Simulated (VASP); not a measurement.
Wanted: the native input for a VASP 6.6.1 run.

```
Task                   : single point
Functional             : PBE
Potentials or basis    : VASP PAW PBE potentials, release 64 (B)
Cutoff                 : 500 eV
k mesh                 : 6 × 6 × 6
Occupations            : gaussian, width 0.1 eV
Spin                   : no spin polarisation
Dipole correction      : no
Further INCAR settings : ALGO = Normal; EDIFF = 1e-06; NBANDS = 12
```

The structure of B lies in POSCAR:

```
B
1.0
    0.0000000000      2.1103677758      2.4445377035
    1.9500361970      0.0000000000      2.4445377035
    1.9500361970      2.1103677758      0.0000000000
B
3
Direct
    0.3332062498      0.3332062498      0.6667937502
    0.6667937502      0.6667937502      0.3332062498
    0.0000000000      0.0000000000      0.0000000000
```

The cell was generated, and may not be a known phase.

One way to write it, as run:

INCAR

```
SYSTEM = B
  PREC = Accurate
  ENCUT = 500
  EDIFF = 1E-6
  ISMEAR = 0
  SIGMA = 0.1
  LREAL = .FALSE.
  LASPH = .TRUE.
  NELM = 120
  ALGO = Normal
  ISIF = 2
  LWAVE = .FALSE.
  LCHARG = .TRUE.
  GGA = PE
  LELF = .TRUE.
  LVHAR = .TRUE.
  NBANDS = 12
  GGA_COMPAT = .FALSE.
```

KPOINTS

```
regular mesh
0
G
  6 6 6
  0 0 0
```

Potentials or basis: VASP PAW PBE potentials, release 64 (B).

The run is started by

```sh
$ cat potpaw_PBE.64/B/POTCAR > POTCAR
$ mpirun -np 1 vasp_std > vasp.out
```

It gave:

```
Pressure               : -0.2 GPa
Largest force          : 0.032 eV/Å
Band gap on the k mesh : zero (an odd number of electrons rules out a gap without spin polarisation)
```

Caveat: the k points lie up to 0.42 Å⁻¹ apart, too coarse for converged energies and pressures of a metal; an odd number of electrons without spin polarisation forces a metal; a magnetic or distorted state may lie lower.

Run time: 4.2 s on 1 thread of Intel Xeon 8481C (shared host), peak memory 0.13 GiB.
